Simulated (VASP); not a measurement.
Here is a VASP 6.6.1 calculation.

INCAR

```
SYSTEM = Ge4BC3
PREC = Accurate
ENCUT = 600
EDIFF = 1E-6
ISMEAR = 0
SIGMA = 0.2
LREAL = .FALSE.
LASPH = .TRUE.
NELM = 120
ALGO = Normal
ISIF = 2
LWAVE = .FALSE.
LCHARG = .FALSE.
GGA = PE
NBANDS = 46
GGA_COMPAT = .FALSE.
```

KPOINTS

```
regular mesh
0
G
  4 4 3
  0 0 0
```

Contents of POSCAR:

```
Ge4BC3
1.0
    5.0226452638     -0.0000000028      0.0000000000
   -2.5113226295      4.3497383940      0.0000000000
    0.0000000000      0.0000000000      5.4542054696
Ge B C
4 1 3
Direct
    0.3333333333      0.6666666667      0.2530307578
    0.6666666667      0.3333333333      0.2530307578
    0.6666666667      0.3333333333      0.7469692422
    0.3333333333      0.6666666667      0.7469692422
    0.0000000000      0.0000000000      0.0000000000
    0.0000000000      0.0000000000      0.7381605422
    0.0000000000      0.0000000000      0.2618394578
    0.0000000000      0.0000000000      0.5000000000
```

Potentials or basis: VASP PAW PBE potentials, release 64 (Ge_d, B, C).

Launch:

```bash
$ cat potpaw_PBE.64/Ge_d/POTCAR potpaw_PBE.64/B/POTCAR potpaw_PBE.64/C/POTCAR > POTCAR
$ mpirun -np 1 vasp_std > vasp.out
```

Problem. Estimate the pressure.

Solution. -0.3 GPa.

Problem. Estimate the largest force.

Solution. 0.028 eV/Å.

Problem. What does it give for the band gap on the k mesh?

Solution. Zero (an odd number of electrons rules out a gap without spin polarisation).

Forces on the atoms (eV/Å):
```
Ge   0.000  0.000 -0.003
Ge   0.000  0.000 -0.003
Ge   0.000  0.000  0.003
Ge   0.000  0.000  0.003
B    0.000  0.000  0.000
C    0.000  0.000  0.028
C    0.000  0.000 -0.028
C    0.000  0.000  0.000
```

Caveat: the k points lie up to 0.38 Å⁻¹ apart, too coarse for converged energies and pressures of a metal; an odd number of electrons without spin polarisation forces a metal; a magnetic or distorted state may lie lower.

The PBE single point behind this (8 atoms in its input) needed 63 s (wall time) on one MPI rank of Intel Xeon (Emerald Rapids). The host was shared with other jobs.
